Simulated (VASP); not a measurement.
# RhC3N3 (Fm-3m) in VASP: single point with PBE

Aim: the single point of RhC3N3 with PBE.

Program: VASP 6.6.1. These are calculated values, not measurements. Logs are shortened: lines on timing, memory, paths and dates and some standing lists are left out, and cuts for length are marked.

**1. The cell of the first run**

The structure is cubic, space group Fm-3m (No. 225). The conventional cell has a = 10.189 Å, b = 10.189 Å, c = 10.189 Å, α = 90.00°, β = 90.00°, γ = 90.00°. Within 2.5 Å of Rh (site symmetry m-3m) lie 6 C at 1.92 Å. Rh (site symmetry m-3m) has 6 N at 2.01 Å within 2.7 Å. Within 1.6 Å of C (site symmetry 4mm) lie 1 N at 1.17 Å. Within 1.6 Å of N (site symmetry 4mm) lie 1 C at 1.17 Å.

**2. Single point, PBE, collinear spin, ferromagnetic start**

INCAR

```
SYSTEM = RhC3N3
  ALGO = Normal
  EDIFF = 1E-6
  ENCUT = 700
  GGA = PE
  GGA_COMPAT = .False.
  ISIF = 2
  ISMEAR = 0
  ISPIN = 2
  LASPH = .True.
  LCHARG = .False.
  LMAXMIX = 4
  LORBIT = 11
  LREAL = .False.
  LWAVE = .False.
  MAGMOM = 1 1 0 0 0 0 0 0 0 0 0 0 0 0
  NBANDS = 61
  NELM = 200
  PREC = Accurate
  SIGMA = 0.1
```

KPOINTS

```
k-points
0
Gamma
  4 4 4
  0 0 0
```

POSCAR

```
RhC3N3
1.0
    0.0000000000      5.0945000000      5.0945000000
    5.0945000000      0.0000000000      5.0945000000
    5.0945000000      5.0945000000      0.0000000000
Rh C N
2 6 6
Direct
    0.0000000000      0.0000000000      0.0000000000
    0.5000000000      0.5000000000      0.5000000000
    0.8118559200      0.1881440800      0.1881440800
    0.1881440800      0.8118559200      0.1881440800
    0.1881440800      0.1881440800      0.8118559200
    0.1881440800      0.8118559200      0.8118559200
    0.8118559200      0.1881440800      0.8118559200
    0.8118559200      0.8118559200      0.1881440800
    0.6970262000      0.3029738000      0.3029738000
    0.3029738000      0.6970262000      0.3029738000
    0.3029738000      0.3029738000      0.6970262000
    0.3029738000      0.6970262000      0.6970262000
    0.6970262000      0.3029738000      0.6970262000
    0.6970262000      0.6970262000      0.3029738000
```

Potentials or basis: VASP PAW PBE potentials, release 64 (Rh_sv_GW, C, N).

Command:

```bash
> cat potpaw_PBE.64/Rh_sv_GW/POTCAR potpaw_PBE.64/C/POTCAR potpaw_PBE.64/N/POTCAR > POTCAR
> mpirun -np 1 vasp_std > vasp.out
```

OUTCAR:

```text
SYSTEM = RhC3N3
   EDIFF = 1E-6
   ENCUT = 700
   GGA = PE
   ISIF = 2
   ISMEAR = 0
   ISPIN = 2
   LASPH = .True.
   LORBIT = 11
   LREAL = .False.
   NELM = 200
   PREC = Accurate

 ion  position               nearest neighbor table
   1  0.000  0.000  0.000-   3 1.92   4 1.92   5 1.92   6 1.92   7 1.92   8 1.92
   2  0.500  0.500  0.500-   9 2.01  10 2.01  11 2.01  12 2.01  13 2.01  14 2.01
   3  0.812  0.188  0.188-   9 1.17   1 1.92
   4  0.188  0.812  0.188-  10 1.17   1 1.92
   5  0.188  0.188  0.812-  11 1.17   1 1.92
   6  0.188  0.812  0.812-  12 1.17   1 1.92
   7  0.812  0.188  0.812-  13 1.17   1 1.92
   8  0.812  0.812  0.188-  14 1.17   1 1.92
   9  0.697  0.303  0.303-   3 1.17   2 2.01
  10  0.303  0.697  0.303-   4 1.17   2 2.01
  11  0.303  0.303  0.697-   5 1.17   2 2.01
  12  0.303  0.697  0.697-   6 1.17   2 2.01
  13  0.697  0.303  0.697-   7 1.17   2 2.01
  14  0.697  0.697  0.303-   8 1.17   2 2.01

  LATTYP: Found a face centered cubic cell.
 ALAT       =    10.1890000000

  Lattice vectors:

 A1 = (   0.0000000000,   5.0945000000,   5.0945000000)
 A2 = (   5.0945000000,   0.0000000000,   5.0945000000)
 A3 = (   5.0945000000,   5.0945000000,   0.0000000000)

Analysis of symmetry for initial positions (statically):
=====================================================================
 Subroutine PRICEL returns:
 Original cell was already a primitive cell.

 Routine SETGRP: Setting up the symmetry group for a
 face centered cubic supercell.

 Subroutine GETGRP returns: Found 48 space group operations
 (whereof 48 operations were pure point group operations)
 out of a pool of 48 trial point group operations.

The static configuration has the point symmetry O_h .

Analysis of symmetry for dynamics (positions and initial velocities):
=====================================================================
 Subroutine PRICEL returns:
 Original cell was already a primitive cell.

 Routine SETGRP: Setting up the symmetry group for a
 face centered cubic supercell.

 Subroutine GETGRP returns: Found 48 space group operations
 (whereof 48 operations were pure point group operations)
 out of a pool of 48 trial point group operations.

The dynamic configuration has the point symmetry O_h .

Analysis of structural, dynamic, and magnetic symmetry:
=====================================================================
 Subroutine PRICEL returns:
 Original cell was already a primitive cell.

 Routine SETGRP: Setting up the symmetry group for a
 face centered cubic supercell.

 Subroutine GETGRP returns: Found 48 space group operations
 (whereof 48 operations were pure point group operations)
 out of a pool of 48 trial point group operations.

The overall configuration has the point symmetry O_h .

 Subroutine INISYM returns: Found 48 space group operations
 (whereof 48 operations are pure point group operations),
 and found     1 'primitive' translations

----------------------------------------------------------------------------------------

                                     Primitive cell

  volume of cell :     264.4446

  direct lattice vectors                    reciprocal lattice vectors
     0.000000000  5.094500000  5.094500000    -0.098145058  0.098145058  0.098145058
     5.094500000  0.000000000  5.094500000     0.098145058 -0.098145058  0.098145058
     5.094500000  5.094500000  0.000000000     0.098145058  0.098145058 -0.098145058

  length of vectors
     7.204710994  7.204710994  7.204710994     0.169992228  0.169992228  0.169992228

  position of ions in fractional coordinates (direct lattice)
     0.000000000  0.000000000  0.000000000
[... 87 lines left out ...]
   EDIFFG = 0.1E-04   stopping-criterion for IOM
   NSW    =      0    number of steps for IOM
   IBRION =     -1    ionic relax: 0-MD 1-quasi-New 2-CG
   NFREE  =      0    steps in history (QN), initial steepest desc. (CG)
   ISIF   =      2    stress and relaxation
   ISYM   =      2    0-nonsym 1-usesym 2-fastsym
   POTIM  = 0.5000    time-step for ionic-motion
   TEBEG  =    0.0;   TEEND  =   0.0 temperature during run
   PSTRESS=    0.0 pullay stress
   NELECT =      88.0000    total number of electrons
   NUPDOWN=      -1.0000    fix difference up-down
   EMIN   =  10.00;   EMAX   =-10.00  energy-range for DOS
   EFERMI =   0.00;   METHOD = LEGACY
   ISMEAR =     0;   SIGMA  =   0.10  broadening in eV -4-tet -1-fermi 0-gaus
   EFERMI_NEDOS =   21; number of points for ismear=-14 and -15
   IALGO  =     38    algorithm
   IMIX   =      4    mixing-type and parameters
     AMIX     =   0.40;   BMIX     =  1.00
     AMIX_MAG =   1.60;   BMIX_MAG =  1.00
  volume/ion in A,a.u.               =      18.89       127.47
  Fermi-wavevector in a.u.,A,eV,Ry     =   1.134464  2.143827 17.510823  1.287009
  Thomas-Fermi vector in A             =   2.271168
   LORBIT       =     11    0 simple, 1 ext, 2 COOP (PROOUT), +10 PAW based schemes
   GGA     = PE    functional components
   LHFCALC =     F    Hartree Fock is set to
   AEXX    =    0.0000 exact exchange contribution
   IVDW    =     0    specifies the selected vdW correction
   LEPSILON=     F    determine dielectric tensor
   LRPA    =     F    only Hartree local field effects (RPA)
 spin polarized calculation
 Gauss-broadening in eV      SIGMA  =   0.10
  energy-cutoff  :      700.00
  volume of cell :      264.44
 maximum number of plane-waves:     11180
 NGX is ok and might be reduce to    64

 number of electron      87.9999996 magnetization       0.0001864

 number of electron      87.9999996 magnetization      -0.0000306

 Free energy of the ion-electron system (eV)
  ---------------------------------------------------
  ext. energy  EPLUGINS =         0.00000000
  ---------------------------------------------------
  free energy    TOTEN  =      -114.01232123 eV

  energy without entropy =     -114.01232123  energy(sigma->0) =     -114.01232123

 E-fermi :  -1.1315     XC(G=0):  -7.2734

 val. band max:       -1.6559036243   @ k =   0.0000   0.0000   0.0000
 cond. band min:       1.3676932378   @ k =   0.5000   0.5000   0.0000
 fundamental gap:      3.0235968622
 Fermi energy:        -1.1314990527

 spin component 1

 k-point     1 :       0.0000    0.0000    0.0000
  band No.  band energies     occupation
      1     -80.4390      1.00000
      2     -80.3343      1.00000
      3     -48.3573      1.00000
      4     -48.3573      1.00000
      5     -48.3573      1.00000
      6     -48.1640      1.00000
[... 461 lines left out ...]
     55       4.4309      0.00000
     56       4.4309      0.00000
 Fermi energy:        -1.1314990527

 spin component 2

 k-point     1 :       0.0000    0.0000    0.0000
  band No.  band energies     occupation
      1     -80.4390      1.00000
      2     -80.3343      1.00000
      3     -48.3573      1.00000
      4     -48.3573      1.00000
      5     -48.3573      1.00000
      6     -48.1640      1.00000
[... 461 lines left out ...]
     55       4.4309      0.00000
     56       4.4309      0.00000
 [bands above 56 left out]

------------------------ aborting loop because EDIFF is reached ----------------------------------------

  FORCE on cell =-STRESS in cart. coord.  units (eV):
  Direction    XX          YY          ZZ          XY          YZ          ZX
  --------------------------------------------------------------------------------------
  -------------------------------------------------------------------------------------
  Total        4.4792070      4.4792070      4.4792070     -0.0000000     -0.0000000     -0.0000000
  in kB       27.1379489     27.1379489     27.1379489     -0.0000000     -0.0000000     -0.0000000
  external PRESSURE =      27.1379489 kB  Pullay stress =       0.0000000 kB

 VOLUME and BASIS-vectors are now :
 -----------------------------------------------------------------------------
  energy-cutoff  :      700.00
  volume of cell :      264.44
      direct lattice vectors                 reciprocal lattice vectors
     0.000000000  5.094500000  5.094500000    -0.098145058  0.098145058  0.098145058
     5.094500000  0.000000000  5.094500000     0.098145058 -0.098145058  0.098145058
     5.094500000  5.094500000  0.000000000     0.098145058  0.098145058 -0.098145058

 POSITION                                       TOTAL-FORCE (eV/Angst)
 -----------------------------------------------------------------------------------
      0.00000      0.00000      0.00000        -0.000000      0.000000      0.000000
      5.09450      5.09450      5.09450        -0.000000      0.000000      0.000000
      1.91700      5.09450      5.09450         2.611181      0.000000      0.000000
      5.09450      1.91700      5.09450        -0.000000      2.611181      0.000000
      5.09450      5.09450      1.91700        -0.000000      0.000000      2.611181
      8.27200      5.09450      5.09450        -2.611181      0.000000      0.000000
      5.09450      8.27200      5.09450        -0.000000     -2.611181      0.000000
      5.09450      5.09450      8.27200        -0.000000      0.000000     -2.611181
      3.08700      5.09450      5.09450        -0.195399      0.000000      0.000000
      5.09450      3.08700      5.09450        -0.000000     -0.195399      0.000000
      5.09450      5.09450      3.08700        -0.000000      0.000000     -0.195399
      7.10200      5.09450      5.09450         0.195399      0.000000      0.000000
      5.09450      7.10200      5.09450        -0.000000      0.195399      0.000000
      5.09450      5.09450      7.10200        -0.000000      0.000000      0.195399
 -----------------------------------------------------------------------------------
    total drift:                               -0.000000     -0.000000      0.000000

  FREE ENERGIE OF THE ION-ELECTRON SYSTEM (eV)
  ---------------------------------------------------
  free  energy   TOTEN  =      -114.0123212283 eV

  energy  without entropy=     -114.0123212283  energy(sigma->0) =     -114.01232123

 total charge

# of ion       s       p       d       f       tot
--------------------------------------------------
    1        2.261   6.646   6.448   0.079  15.434
    2        2.179   6.356   6.291   0.067  14.892
    3        0.944   1.658   0.000   0.000   2.603
    4        0.944   1.658   0.000   0.000   2.603
    5        0.944   1.658   0.000   0.000   2.603
    6        0.944   1.658   0.000   0.000   2.603
    7        0.944   1.658   0.000   0.000   2.603
    8        0.944   1.658   0.000   0.000   2.603
    9        1.278   2.595   0.000   0.000   3.873
   10        1.278   2.595   0.000   0.000   3.873
   11        1.278   2.595   0.000   0.000   3.873
   12        1.278   2.595   0.000   0.000   3.873
   13        1.278   2.595   0.000   0.000   3.873
   14        1.278   2.595   0.000   0.000   3.873
--------------------------------------------------
tot         17.774  38.520  12.739   0.146  69.179

 magnetization (x)

# of ion       s       p       d       f       tot
--------------------------------------------------
    1        0.000   0.000   0.000   0.000   0.000
    2       -0.000   0.000   0.000   0.000   0.000
    3        0.000   0.000   0.000   0.000   0.000
    4        0.000   0.000   0.000   0.000   0.000
    5        0.000   0.000   0.000   0.000   0.000
    6        0.000   0.000   0.000   0.000   0.000
    7        0.000   0.000   0.000   0.000   0.000
    8        0.000   0.000   0.000   0.000   0.000
    9        0.000  -0.000   0.000   0.000  -0.000
   10        0.000  -0.000   0.000   0.000  -0.000
   11        0.000  -0.000   0.000   0.000  -0.000
   12        0.000  -0.000   0.000   0.000  -0.000
   13        0.000  -0.000   0.000   0.000  -0.000
   14        0.000  -0.000   0.000   0.000  -0.000
--------------------------------------------------
tot          0.000  -0.000   0.000   0.000   0.000
```

Wall time 19 min (1 thread of Intel Xeon 6975P-C (Granite Rapids), shared host); peak memory 0.95 GiB.

What came out:

```
Free energy                                           : -114.0123 eV
Pressure                                              : 2.7 GPa
Largest force                                         : 2.611 eV/Å
Band gap on the k mesh                                : 3.02 eV
Net moment                                            : 0.00 μB per cell
Valence electrons inside the program's atomic spheres : Rh 15.43, 14.89; C 2.60; N 3.87
```

Forces on the atoms (eV/Å):
```
Rh   0.000  0.000  0.000
Rh   0.000  0.000  0.000
C    2.611  0.000  0.000
C    0.000  2.611  0.000
C    0.000  0.000  2.611
C   -2.611  0.000  0.000
C    0.000 -2.611  0.000
C    0.000  0.000 -2.611
N   -0.195  0.000  0.000
N    0.000 -0.195  0.000
N    0.000  0.000 -0.195
N    0.195  0.000  0.000
N    0.000  0.195  0.000
N    0.000  0.000  0.195
```

Caveat: forces of over 1 eV/Å act on the atoms, so gaps and moduli don't describe the material at rest.
